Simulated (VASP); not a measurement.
TiSi6Mo:

```
CELL_PARAMETERS angstrom
3.37023 0.01513 -0.00154
0.01513 3.31343 0.02808
-0.00472 0.08622 10.04380
ATOMIC_POSITIONS crystal
Ti 0.05928 0.96522 0.01729
Si 0.51779 0.49342 0.87968
Si 0.51303 0.51506 0.13752
Si 0.94869 0.95855 0.72600
Si 0.95991 0.04567 0.25359
Si 0.54464 0.50138 0.61010
Si 0.50158 0.51295 0.36915
Mo 0.95508 0.00776 0.50665
```

| Property | Result |
| --- | --- |
| Program | VASP 6.6.1 |
| Task | relaxation of cell and atoms |
| Functional | PBE |
| Potentials or basis | VASP PAW PBE potentials, release 64 (Ti_sv, Si, Mo_sv) |
| Cutoff | 600 eV |
| k mesh | 6 × 6 × 2 |
| Occupations | gaussian, width 0.2 eV |
| Spin | no spin polarisation |

At the start: pressure 11.6 GPa; volume 14.02 Å³/atom.

Question: Where does the relaxation end?

Answer: Over 20 steps the energy falls by 236.8 meV/atom and the volume is 14.17 Å³/atom (+1.1 %); space group P1 (No. 1, to 0.1 Å) before, Pm (No. 6, to 0.1 Å).

The path:
```tsv
step	energy change (eV)	largest force (eV/Å)	pressure (GPa)	volume (Å³)
1	0.0000	5.5112	11.57	112.15
2	-0.8019	0.9267	-12.89	129.27
3	-1.2407	1.1234	-6.09	121.54
4	-1.6385	1.0024	-0.09	114.84
5	-1.6689	1.1082	2.71	112.53
6	-1.8186	0.5931	0.73	113.13
7	-1.8268	0.6524	0.29	113.31
8	-1.8658	0.2844	-0.48	113.78
9	-1.8733	0.2357	-0.90	114.09
10	-1.8815	0.2060	0.93	112.71
11	-1.8819	0.2058	0.60	112.96
12	-1.8877	0.1201	0.08	113.32
13	-1.8881	0.1543	-0.08	113.44
14	-1.8913	0.0618	-0.15	113.46
15	-1.8921	0.0727	-0.19	113.48
16	-1.8930	0.0488	0.30	113.11
17	-1.8930	0.0485	0.30	113.10
18	-1.8938	0.0254	0.09	113.25
19	-1.8939	0.0283	0.00	113.33
20	-1.8941	0.0171	-0.04	113.35
```

Final structure:
```
CELL_PARAMETERS angstrom
3.33450 -0.00048 0.00035
-0.00065 3.33311 0.00089
0.00156 0.00182 10.19887
ATOMIC_POSITIONS crystal
Ti 0.02078 0.99215 0.00010
Si 0.51530 0.49405 0.87187
Si 0.51478 0.49420 0.12798
Si 0.00064 0.99950 0.75268
Si 0.00000 0.00056 0.24753
Si 0.48591 0.50503 0.62652
Si 0.48613 0.50582 0.37330
Mo 0.97646 0.00869 0.50002
```

Timing: the PBE cell relaxation behind this (8 atoms in its input) took 44 min on one MPI rank of Intel Xeon Platinum 8375C (Ice Lake). Launch command: `mpirun -np 1 vasp_std > vasp.out`. The host was shared, so the time is rough.
